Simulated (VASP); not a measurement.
Here is a VASP 6.6.1 calculation.

The input INCAR:

```
SYSTEM = Au
PREC = Accurate
ENCUT = 520
EDIFF = 1E-8
ISMEAR = -1
SIGMA = 0.08
LREAL = .False.
LASPH = .True.
NELM = 60
ALGO = Normal
ISIF = 2
LWAVE = .False.
LCHARG = .False.
GGA = PE
LEFG = .True.
NBANDS = 12
```

File KPOINTS:

```
regular mesh
0
Gamma
  12 12 12
  0 0 0
```

File POSCAR:

```
Au
1.0
    2.8017749104      0.0000000000      0.0000000000
    0.0000000000      2.8017749104      0.0000000000
    0.0000000000      0.0000000000      2.8017749104
Au
1
Direct
    0.0000000000      0.0000000000      0.0000000000
```

Potentials or basis: VASP PAW PBE potentials, release 64 (Au).

The run is started by

```sh
$ cat potpaw_PBE.64/Au/POTCAR > POTCAR
$ mpirun -np 1 vasp_std > vasp.out
```

(1) Predict the pressure.

Answers

(1) -5.3 GPa.

Caveat: without QUAD_EFG the Cq values of the log hold for a quadrupole moment of 1 mb, not for the nuclei.

The VASP run behind this took 17 s on one MPI rank of Intel Xeon 8259CL. The host was shared with other jobs, which can slow a run.
